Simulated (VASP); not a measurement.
A run of VASP 6.6.1:

File POSCAR:

```
HgTe
1.0
    0.0000000000      3.1929255244      3.1929255244
    3.1929255244      0.0000000000      3.1929255244
    3.1929255244      3.1929255244      0.0000000000
Hg Te
1 1
Direct
    0.0000000000      0.0000000000      0.0000000000
    0.7500000000      0.7500000000      0.7500000000
```

The input INCAR.step1:

```
PREC     = Accurate       # precision mode
ENCUT    = 520            # plane-wave cutoff, eV
EDIFF    = 1E-5           # SCF threshold, eV
ISMEAR   = -1             # smearing method
SIGMA    = 0.05           # smearing width, eV
LREAL    = F              # projectors in reciprocal space
LASPH    = T              # aspherical terms in the spheres
NELM     = 60             # most SCF steps
ALGO     = Normal         # electronic algorithm
ISIF     = 2              # what is computed and relaxed
LWAVE    = T              # write WAVECAR
GGA      = PE             # functional
NBANDS   = 16             # bands
```

INCAR.step2

```
PREC     = Accurate       # precision mode
ENCUT    = 520            # plane-wave cutoff, eV
EDIFF    = 1E-7           # SCF threshold, eV
ISMEAR   = -1             # smearing method
SIGMA    = 0.05           # smearing width, eV
LREAL    = F              # projectors in reciprocal space
LASPH    = T              # aspherical terms in the spheres
NELM     = 60             # most SCF steps
ALGO     = Normal         # electronic algorithm
ISIF     = 2              # what is computed and relaxed
LWAVE    = F              # write WAVECAR
LCHARG   = T              # write CHGCAR
GGA      = PE             # functional
LHFCALC  = T              # exact exchange
AEXX     = 0.25           # exact-exchange fraction
HFSCREEN = 0.3            # screening, 1/A
PRECFOCK = Normal       
LELF     = T              # ELF
LVHAR    = T            
ISTART   = 1            
NBANDS   = 16             # bands
```

Contents of KPOINTS:

```
Automatic mesh
0
Gamma
  4 4 4
```

Potentials or basis: VASP PAW PBE potentials, release 64 (Hg, Te).

The run is started by

```console
$ cat potpaw_PBE.64/Hg/POTCAR potpaw_PBE.64/Te/POTCAR > POTCAR
$ cp INCAR.step1 INCAR
$ mpirun -np 1 vasp_std > vasp.out
$ cp INCAR.step2 INCAR
$ mpirun -np 1 vasp_std > vasp.out
```

Hardware: 1 thread of Intel(R) Xeon(R) Platinum 8488C (Sapphire Rapids), on a shared host.

Problem. Estimate the wall time of this run.

Solution. It took 16 min on 1 thread of Intel(R) Xeon(R) Platinum 8488C (Sapphire Rapids) (shared host), peak memory 0.31 GiB. Counts: k points 8.
